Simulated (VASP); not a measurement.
# GaN in VASP: single point with PBE+D4

Aim: the single point of GaN with PBE+D4.

All numbers are computed with VASP 6.6.1; they aren't measurements. Logs are shortened: lines on timing, memory, paths and dates and some standing lists are left out, and cuts for length are marked.

### 1 The cell of the first run

The cell holds a slab with vacuum, 2 atoms: a = 3.259 Å, b = 3.259 Å, c = 21.320 Å, α = 90.00°, β = 90.00°, γ = 120.00°.

### 2 Single point, PBE+D4

File INCAR:

```
PREC     = Accurate       # precision mode
ENCUT    = 520            # plane-wave cutoff, eV
EDIFF    = 1E-6           # SCF threshold, eV
ISMEAR   = 0              # smearing method
SIGMA    = 0.04           # smearing width, eV
LREAL    = False          # projectors in reciprocal space
LASPH    = True           # aspherical terms in the spheres
NELM     = 120            # most SCF steps
ALGO     = Normal         # electronic algorithm
ISIF     = 2              # what is computed and relaxed
LWAVE    = False          # write WAVECAR
LCHARG   = False          # write CHGCAR
LDIPOL   = True         
IDIPOL   = 3            
DIPOL    = 0.5 0.5 0.644
GGA      = PE             # functional
IVDW     = 13             # dispersion correction
NBANDS   = 16             # bands
GGA_COMPAT= False        
NELMDL   = -8
```

File KPOINTS:

```
Automatic mesh
0
Gamma
  12 12 1
```

File POSCAR:

```
GaN
1.0
    3.2593039841      0.0000000000      0.0000000000
   -1.6296519921      2.8226400489      0.0000000000
    0.0000000000      0.0000000000     21.3200000000
Ga N
1 1
Direct
    0.0000000000      0.0000000000      0.6432858969
    0.3333333333      0.6666666667      0.6453970209
```

Potentials or basis: VASP PAW PBE potentials, release 64 (Ga_d, N).

Command:

```
> cat potpaw_PBE.64/Ga_d/POTCAR potpaw_PBE.64/N/POTCAR > POTCAR
> mpirun -np 1 vasp_std > vasp.out
```

OUTCAR:

```text
PREC = Accurate
   ENCUT = 520
   EDIFF = 1E-6
   ISMEAR = 0
   LREAL = False
   LASPH = True
   NELM = 120
   ISIF = 2
   GGA = PE
   IVDW = 13
   NELMDL = -8

 ion  position               nearest neighbor table
   1  0.000  0.000  0.643-   2 1.88   2 1.88   2 1.88
   2  0.333  0.667  0.645-   1 1.88   1 1.88   1 1.88

  LATTYP: Found a hexagonal cell.
 ALAT       =     3.2593039841
 C/A-ratio  =     6.5412738744

  Lattice vectors:

 A1 = (   3.2593039841,   0.0000000000,   0.0000000000)
 A2 = (  -1.6296519921,   2.8226400489,   0.0000000000)
 A3 = (   0.0000000000,   0.0000000000,  21.3200000000)

Analysis of symmetry for initial positions (statically):
=====================================================================
 Subroutine PRICEL returns:
 Original cell was already a primitive cell.

 Routine SETGRP: Setting up the symmetry group for a
 hexagonal supercell.

 Subroutine GETGRP returns: Found  6 space group operations
 (whereof  6 operations were pure point group operations)
 out of a pool of 24 trial point group operations.

The static configuration has the point symmetry C_3v.

Analysis of symmetry for dynamics (positions and initial velocities):
=====================================================================
 Subroutine PRICEL returns:
 Original cell was already a primitive cell.

 Routine SETGRP: Setting up the symmetry group for a
 hexagonal supercell.

 Subroutine GETGRP returns: Found  6 space group operations
 (whereof  6 operations were pure point group operations)
 out of a pool of 24 trial point group operations.

The dynamic configuration has the point symmetry C_3v.

 Subroutine INISYM returns: Found  6 space group operations
 (whereof  6 operations are pure point group operations),
 and found     1 'primitive' translations

----------------------------------------------------------------------------------------

                                     Primitive cell

  volume of cell :     196.1406

  direct lattice vectors                    reciprocal lattice vectors
     3.259303984  0.000000000  0.000000000     0.306813972  0.177139129  0.000000000
    -1.629651992  2.822640049  0.000000000     0.000000000  0.354278258  0.000000000
     0.000000000  0.000000000 21.320000000     0.000000000  0.000000000  0.046904315

  length of vectors
     3.259303984  3.259303984 21.320000000     0.354278258  0.354278258  0.046904315

  position of ions in fractional coordinates (direct lattice)
     0.000000000  0.000000000  0.643285897
     0.333333333  0.666666667  0.645397021

  ion indices of the primitive-cell ions
[... 77 lines left out ...]
   POTIM  = 0.5000    time-step for ionic-motion
   TEBEG  =    0.0;   TEEND  =   0.0 temperature during run
   PSTRESS=    0.0 pullay stress
   NELECT =      18.0000    total number of electrons
   NUPDOWN=      -1.0000    fix difference up-down
   EMIN   =  10.00;   EMAX   =-10.00  energy-range for DOS
   EFERMI =   0.00;   METHOD = LEGACY
   ISMEAR =     0;   SIGMA  =   0.04  broadening in eV -4-tet -1-fermi 0-gaus
   EFERMI_NEDOS =   21; number of points for ismear=-14 and -15
   IALGO  =     38    algorithm
   IMIX   =      4    mixing-type and parameters
     AMIX     =   0.40;   BMIX     =  1.00
     AMIX_MAG =   1.60;   BMIX_MAG =  1.00
  volume/ion in A,a.u.               =      98.07       661.81
  Fermi-wavevector in a.u.,A,eV,Ry     =   0.738431  1.395432  7.418986  0.545280
  Thomas-Fermi vector in A             =   1.832352
   LORBIT       =      0    0 simple, 1 ext, 2 COOP (PROOUT), +10 PAW based schemes
   GGA     = PE    functional components
   LHFCALC =     F    Hartree Fock is set to
   AEXX    =    0.0000 exact exchange contribution
   IVDW    =    13    specifies the selected vdW correction
   LEPSILON=     F    determine dielectric tensor
   LRPA    =     F    only Hartree local field effects (RPA)
 non-spin polarized calculation
 Gauss-broadening in eV      SIGMA  =   0.04
  energy-cutoff  :      520.00
  volume of cell :      196.14
 maximum number of plane-waves:      5358
   NGX = 13   NGY = 13   NGZ = 79

 dipolmoment           0.000000      0.000000     -0.000000 electrons x Angstroem

 number of electron      18.0000003 magnetization

 dipolmoment           0.000000      0.000000      0.012956 electrons x Angstroem

 Free energy of the ion-electron system (eV)
  ---------------------------------------------------
  ext. energy  EPLUGINS =         0.00000000
  ---------------------------------------------------
  free energy    TOTEN  =       -11.42774187 eV

  energy without entropy =      -11.42774187  energy(sigma->0) =      -11.42774187

 E-fermi :  -3.9053     XC(G=0):  -2.0500

 val. band max:       -4.1107434047   @ k =   0.3333   0.3333   0.0000
 cond. band min:      -2.2277726369   @ k =   0.0000   0.0000   0.0000
 fundamental gap:      1.8829707678
 Fermi energy:        -3.9053142062

 k-point     1 :       0.0000    0.0000    0.0000
  band No.  band energies     occupation
      1     -19.2092      2.00000
      2     -17.5322      2.00000
      3     -17.5322      2.00000
      4     -17.3497      2.00000
      5     -17.3497      2.00000
      6     -16.6462      2.00000
[... 338 lines left out ...]
      3     -17.4369      2.00000
      4     -17.3960      2.00000
      5     -17.2724      2.00000
      6     -15.1527      2.00000
[... 8 lines left out ...]
     15       6.8767      0.00000
     16       7.1257      0.00000

------------------------ aborting loop because EDIFF is reached ----------------------------------------

 vacuum level on the upper side and lower side of the slab       (xc-potential included)        -0.039        -0.289

  DFT-D4 for vdW energy calculation

  Edisp (eV):   -0.30501

  FORCE on cell =-STRESS in cart. coord.  units (eV):
  Direction    XX          YY          ZZ          XY          YZ          ZX
  --------------------------------------------------------------------------------------
  -------------------------------------------------------------------------------------
  Total      -1.91604    -1.91604    -0.02050     0.00000     0.00000     0.00000
  in kB     -15.65116   -15.65116    -0.16749     0.00000     0.00000     0.00000
  external pressure =      -10.49 kB  Pullay stress =        0.00 kB

 VOLUME and BASIS-vectors are now :
 -----------------------------------------------------------------------------
  energy-cutoff  :      520.00
  volume of cell :      196.14
      direct lattice vectors                 reciprocal lattice vectors
     3.259303984  0.000000000  0.000000000     0.306813972  0.177139129  0.000000000
    -1.629651992  2.822640049  0.000000000     0.000000000  0.354278258  0.000000000
     0.000000000  0.000000000 21.320000000     0.000000000  0.000000000  0.046904315

 POSITION                                       TOTAL-FORCE (eV/Angst)
 -----------------------------------------------------------------------------------
      0.00000      0.00000     13.71486        -0.000000     -0.000000      0.171681
     -0.00000      1.88176     13.75986         0.000000      0.000000     -0.171681
 -----------------------------------------------------------------------------------
    total drift:                                0.000004     -0.000002      0.000785

  FREE ENERGIE OF THE ION-ELECTRON SYSTEM (eV)
  ---------------------------------------------------
  free  energy   TOTEN  =       -11.7327483036 eV

  energy  without entropy=      -11.7327483036  energy(sigma->0) =      -11.73274830

 vacuum level on the upper side and lower side of the slab         1.191         0.938
```

stdout:

```text
POSCAR found type information on POSCAR GaN
 POSCAR found :  2 types and       2 ions
 scaLAPACK will be used
 LDA part: xc-table for (Slater+PW92), standard interpolation
 POSCAR, INCAR and KPOINTS ok, starting setup
 FFT: planning ... GRIDC
 FFT: planning ... GRID_SOFT
 FFT: planning ... GRID
 WAVECAR not read
 entering main loop
```

Run time: 2.4 min. Hardware: 1 thread of Intel Xeon (Emerald Rapids), shared host; peak memory 0.3 GiB.

What came out:

```yaml
Free_energy: -11.7327 eV
Largest_force: 0.172 eV/Å
Band_gap_on_the_k_mesh: 1.88 eV (least direct gap 2.29 eV)
Dispersion_energy_per_atom: -0.153 eV
```

Forces on the atoms (eV/Å):
```
Ga   0.000  0.000  0.172
N    0.000  0.000 -0.172
```

Levels at points of the mesh, in eV from the valence-band top:
```tsv
k point	band 7	band 8	band 9	band 10	band 11	band 12
(0.00, 0.00, 0.00)	-2.44	-0.41	-0.41	1.88	4.73	5.11
(0.50, 0.00, 0.00)	-5.99	-2.07	-0.32	4.60	4.95	8.08
```
